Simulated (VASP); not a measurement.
# CaF2 (Fm-3m) in VASP: a series of runs

The runs below take CaF2 through relaxation of cell and atoms, with PBEsol, LDA.

Program: VASP 6.6.1. These are calculated values, not measurements. Logs are shortened: lines on timing, memory, paths and dates and some standing lists are left out, and cuts for length are marked.

**1. The cell of the first run**

The structure is cubic, space group Fm-3m (No. 225). The conventional cell has a = 5.462 Å, b = 5.462 Å, c = 5.462 Å, α = 90.00°, β = 90.00°, γ = 90.00°. Ca (site symmetry m-3m) has 8 F at 2.37 Å within 3.1 Å. F (site symmetry -43m) has 4 Ca at 2.37 Å and 6 F at 2.73 Å within 3.1 Å.

**2. Relaxation of cell and atoms, PBEsol**

The input, INCAR:

```
PREC = Accurate
ENCUT = 600
EDIFF = 1E-7
ISMEAR = 0
SIGMA = 0.01
LREAL = F
LASPH = T
NELM = 120
ALGO = Normal
ISIF = 3
LWAVE = F
LCHARG = F
GGA = PS
IBRION = 2
NSW = 80
EDIFFG = -0.02
GGA_COMPAT = F
NELMIN = 4
```

The input, KPOINTS:

```
regular mesh
0
Gamma
  6 6 6
```

The input, POSCAR:

```
CaF2
1.0
    0.0000000000      2.7310000000      2.7310000000
    2.7310000000      0.0000000000      2.7310000000
    2.7310000000      2.7310000000      0.0000000000
Ca F
1 2
Direct
    0.0000000000      0.0000000000      0.0000000000
    0.2500000000      0.2500000000      0.2500000000
    0.7500000000      0.7500000000      0.7500000000
```

Potentials or basis: VASP PAW PBE potentials, release 64 (Ca_sv, F).

Command:

```bash
> cat potpaw_PBE.64/Ca_sv/POTCAR potpaw_PBE.64/F/POTCAR > POTCAR
> mpirun -np 1 vasp_std > vasp.out
```

OUTCAR:

```text
PREC = Accurate
   ENCUT = 600
   EDIFF = 1E-7
   ISMEAR = 0
   LREAL = F
   LASPH = T
   NELM = 120
   ISIF = 3
   GGA = PS
   IBRION = 2
   NSW = 80
   EDIFFG = -0.02
   NELMIN = 4

 ion  position               nearest neighbor table
   1  0.000  0.000  0.000-   3 2.37   3 2.37   3 2.37   2 2.37   3 2.37   2 2.37   2 2.37   2 2.37

   2  0.250  0.250  0.250-   1 2.37   1 2.37   1 2.37   1 2.37
   3  0.750  0.750  0.750-   1 2.37   1 2.37   1 2.37   1 2.37

  LATTYP: Found a face centered cubic cell.
 ALAT       =     5.4620000000

  Lattice vectors:

 A1 = (   0.0000000000,   2.7310000000,   2.7310000000)
 A2 = (   2.7310000000,   0.0000000000,   2.7310000000)
 A3 = (   2.7310000000,   2.7310000000,   0.0000000000)

Analysis of symmetry for initial positions (statically):
=====================================================================
 Subroutine PRICEL returns:
 Original cell was already a primitive cell.

 Routine SETGRP: Setting up the symmetry group for a
 face centered cubic supercell.

 Subroutine GETGRP returns: Found 48 space group operations
 (whereof 48 operations were pure point group operations)
 out of a pool of 48 trial point group operations.

The static configuration has the point symmetry O_h .

Analysis of symmetry for dynamics (positions and initial velocities):
=====================================================================
 Subroutine PRICEL returns:
 Original cell was already a primitive cell.

 Routine SETGRP: Setting up the symmetry group for a
 face centered cubic supercell.

 Subroutine GETGRP returns: Found 48 space group operations
 (whereof 48 operations were pure point group operations)
 out of a pool of 48 trial point group operations.

The dynamic configuration has the point symmetry O_h .

 Subroutine INISYM returns: Found 48 space group operations
 (whereof 48 operations are pure point group operations),
 and found     1 'primitive' translations

[... 455 lines left out ...]
  Total       -0.4319298     -0.4319298     -0.4319298      0.0000000      0.0000000     -0.0000000
  in kB      -16.9874677    -16.9874677    -16.9874677      0.0000000      0.0000000     -0.0000000
  external PRESSURE =     -16.9874677 kB  Pullay stress =       0.0000000 kB

 VOLUME and BASIS-vectors are now :
 -----------------------------------------------------------------------------
  energy-cutoff  :      600.00
  volume of cell :       40.74
      direct lattice vectors                 reciprocal lattice vectors
     0.000000000  2.731000000  2.731000000    -0.183083120  0.183083120  0.183083120
     2.731000000  0.000000000  2.731000000     0.183083120 -0.183083120  0.183083120
     2.731000000  2.731000000  0.000000000     0.183083120  0.183083120 -0.183083120

 POSITION                                       TOTAL-FORCE (eV/Angst)
 -----------------------------------------------------------------------------------
      0.00000      0.00000      0.00000         0.000000      0.000000      0.000000
      1.36550      1.36550      1.36550        -0.000000     -0.000000     -0.000000
      4.09650      4.09650      4.09650         0.000000      0.000000      0.000000
 -----------------------------------------------------------------------------------
    total drift:                                0.000000     -0.000000      0.000000

  FREE ENERGIE OF THE ION-ELECTRON SYSTEM (eV)
  ---------------------------------------------------
  free  energy   TOTEN  =       -17.9027222449 eV

  energy  without entropy=      -17.9027222449  energy(sigma->0) =      -17.90272224

--------------------------------------- Ionic step        2  -------------------------------------------

 number of electron      23.9999987 magnetization

 Free energy of the ion-electron system (eV)
  ---------------------------------------------------
  ext. energy  EPLUGINS =         0.00000000
  ---------------------------------------------------
  free energy    TOTEN  =       -17.90721425 eV

  energy without entropy =      -17.90721425  energy(sigma->0) =      -17.90721425

 E-fermi :  -0.8285     XC(G=0): -10.0057

 val. band max:       -0.9733938523   @ k =   0.5000   0.5000   0.0000
 cond. band min:       6.2413168250   @ k =   0.0000   0.0000   0.0000
 fundamental gap:      7.2147106773
 Fermi energy:        -0.8284687112

 k-point     1 :       0.0000    0.0000    0.0000
  band No.  band energies     occupation
      1     -36.6844      2.00000
      2     -20.8479      2.00000
      3     -20.0252      2.00000
      4     -17.7090      2.00000
      5     -17.7090      2.00000
      6     -17.7090      2.00000
[... 281 lines left out ...]
      3     -20.6133      2.00000
      4     -17.8304      2.00000
      5     -17.5693      2.00000
      6     -17.1621      2.00000
[... 8 lines left out ...]
     15       8.9598      0.00000
     16       9.3965      0.00000

------------------------ aborting loop because EDIFF is reached ----------------------------------------

  FORCE on cell =-STRESS in cart. coord.  units (eV):
  Direction    XX          YY          ZZ          XY          YZ          ZX
  --------------------------------------------------------------------------------------
  -------------------------------------------------------------------------------------
  Total        0.0068005      0.0068005      0.0068005      0.0000000     -0.0000000      0.0000000
  in kB        0.2731082      0.2731082      0.2731082      0.0000000     -0.0000000      0.0000000
  external PRESSURE =       0.2731082 kB  Pullay stress =       0.0000000 kB

 VOLUME and BASIS-vectors are now :
 -----------------------------------------------------------------------------
  energy-cutoff  :      600.00
  volume of cell :       39.89
      direct lattice vectors                 reciprocal lattice vectors
     0.000000000  2.712030984  2.712030984    -0.184363675  0.184363675  0.184363675
     2.712030984  0.000000000  2.712030984     0.184363675 -0.184363675  0.184363675
     2.712030984  2.712030984 -0.000000000     0.184363675  0.184363675 -0.184363675

 POSITION                                       TOTAL-FORCE (eV/Angst)
 -----------------------------------------------------------------------------------
      0.00000      2.71203      2.71203         0.000000     -0.000000      0.000000
      1.35602      1.35602      1.35602        -0.000000     -0.000000     -0.000000
      4.06805      4.06805      4.06805         0.000000      0.000000      0.000000
 -----------------------------------------------------------------------------------
    total drift:                               -0.000000     -0.000000      0.000000

  FREE ENERGIE OF THE ION-ELECTRON SYSTEM (eV)
  ---------------------------------------------------
  free  energy   TOTEN  =       -17.9072142463 eV

  energy  without entropy=      -17.9072142463  energy(sigma->0) =      -17.90721425

 reached required accuracy - stopping structural energy minimisation
```

OSZICAR:

```text
N       E                     dE             d eps       ncg     rms          rms(c)
DAV:   1     0.240181153134E+03    0.24018E+03   -0.15112E+04   512   0.171E+03
DAV:   2    -0.824168326832E+01   -0.24842E+03   -0.24578E+03   648   0.412E+02
DAV:   3    -0.186205379098E+02   -0.10379E+02   -0.10370E+02   640   0.954E+01
[... 19 lines left out ...]
DAV:   6    -0.179072103312E+02   -0.24550E-03   -0.35166E-04   856   0.138E-01    0.213E-02
DAV:   7    -0.179072114945E+02   -0.11633E-05   -0.19312E-05   664   0.562E-02    0.466E-03
DAV:   8    -0.179072139890E+02   -0.24945E-05   -0.24159E-06   720   0.175E-02    0.950E-04
DAV:   9    -0.179072142513E+02   -0.26228E-06   -0.85973E-08   384   0.294E-03    0.203E-04
DAV:  10    -0.179072142463E+02    0.49909E-08   -0.10859E-08   272   0.104E-03
   2 F= -.17907214E+02 E0= -.17907214E+02  d E =-.449200E-02
```

Wall time 28 s (1 thread of AMD EPYC 7R43 (Zen 3), shared host); peak memory 0.16 GiB.

What came out:

- Free energy: -17.9072 eV
- Relaxed volume: 13.30 Å³/atom
- Relaxed cell: a = 3.835 Å, b = 3.835 Å, c = 3.835 Å, α = 60.00°, β = 60.00°, γ = 60.00°
- Space group after relaxing (to 0.1 Å): Fm-3m (No. 225)
- Energy gained by relaxing: 1.5 meV/atom
- Ionic steps: 2
- Pressure after relaxing: 0.0 GPa
- Band gap on the k mesh: 7.21 eV (least direct gap 7.48 eV)

The path:
```csv
step,energy change (eV),largest force (eV/Å),pressure (GPa),volume (Å³)
1,0.0000,0.0000,-1.70,40.74
2,-0.0045,0.0000,0.03,39.89
```

Final structure:
```cif
data_structure
_symmetry_space_group_name_H-M 'P 1'
_symmetry_Int_Tables_number 1
_cell_length_a 3.8354
_cell_length_b 3.8354
_cell_length_c 3.8354
_cell_angle_alpha 60.000
_cell_angle_beta 60.000
_cell_angle_gamma 60.000
_cell_volume 39.89
loop_
_atom_site_label
_atom_site_type_symbol
_atom_site_fract_x
_atom_site_fract_y
_atom_site_fract_z
_atom_site_occupancy
Ca1 Ca 0.00000 0.00000 0.00000 1
F1 F 0.25000 0.25000 0.25000 1
F2 F 0.75000 0.75000 0.75000 1
```

Caveat: the PAW data sets were made with another functional, which shifts forces and pressure a little.

**3. Relaxation of cell and atoms, LDA**

The input, INCAR:

```
ALGO = Normal
EDIFF = 1E-7
EDIFFG = -0.02
ENCUT = 600
GGA = CA
GGA_COMPAT = False
IBRION = 2
ISIF = 3
ISMEAR = 0
LASPH = True
LCHARG = False
LREAL = False
LWAVE = False
NELM = 120
NELMIN = 4
NSW = 80
PREC = Accurate
SIGMA = 0.01
```

The input, KPOINTS:

```
k-points
0
Gamma
  6 6 6
```

POSCAR is that of step 2.

Potentials or basis: VASP PAW LDA potentials, release 64 (Ca_sv, F).

Command:

```bash
> cat potpaw_LDA.64/Ca_sv/POTCAR potpaw_LDA.64/F/POTCAR > POTCAR
> mpirun -np 1 vasp_std > vasp.out
```

Wall time 29 s (1 thread of AMD EPYC 7R43 (Zen 3), shared host); peak memory 0.14 GiB.

It converged, with:

- Free energy: -19.0207 eV
- Relaxed volume: 12.64 Å³/atom
- Relaxed cell: a = 3.771 Å, b = 3.771 Å, c = 3.771 Å, α = 60.00°, β = 60.00°, γ = 60.00°
- Space group after relaxing (to 0.1 Å): Fm-3m (No. 225)
- Energy gained by relaxing: 19.5 meV/atom
- Ionic steps: 3
- Pressure after relaxing: 0.0 GPa
- Band gap on the k mesh: 7.34 eV (least direct gap 7.61 eV)

The path:
```
step  energy change (eV)  largest force (eV/Å)  pressure (GPa)  volume (Å³)
   1              0.0000                0.0000           -6.20        40.74
   2             -0.0582                0.0000            0.53        37.72
   3             -0.0585                0.0000            0.00        37.91
```

Final structure:
```xyz
3
Lattice="0.0000 2.6663 2.6663 2.6663 0.0000 2.6663 2.6663 2.6663 0.0000" Properties=species:S:1:pos:R:3 pbc="T T T"
Ca    0.0000    0.0000    0.0000
F     1.3331    1.3331    1.3331
F     3.9994    3.9994    3.9994
```

Levels at points of the mesh, in eV from the valence-band top:
```csv
k point,band 8,band 9,band 10,band 11,band 12,band 13,band 14,band 15,band 16
"(0.00, 0.00, 0.00)",-2.41,-2.41,-0.27,-0.27,-0.27,7.34,9.30,9.30,11.77
"(0.50, 0.00, 0.00)",-1.75,-1.42,-1.36,-0.90,-0.90,9.56,9.56,10.13,10.66
"(0.50, 0.50, 0.00)",-1.78,-1.78,-0.42,-0.42,0.00,8.05,9.85,10.40,11.32
```
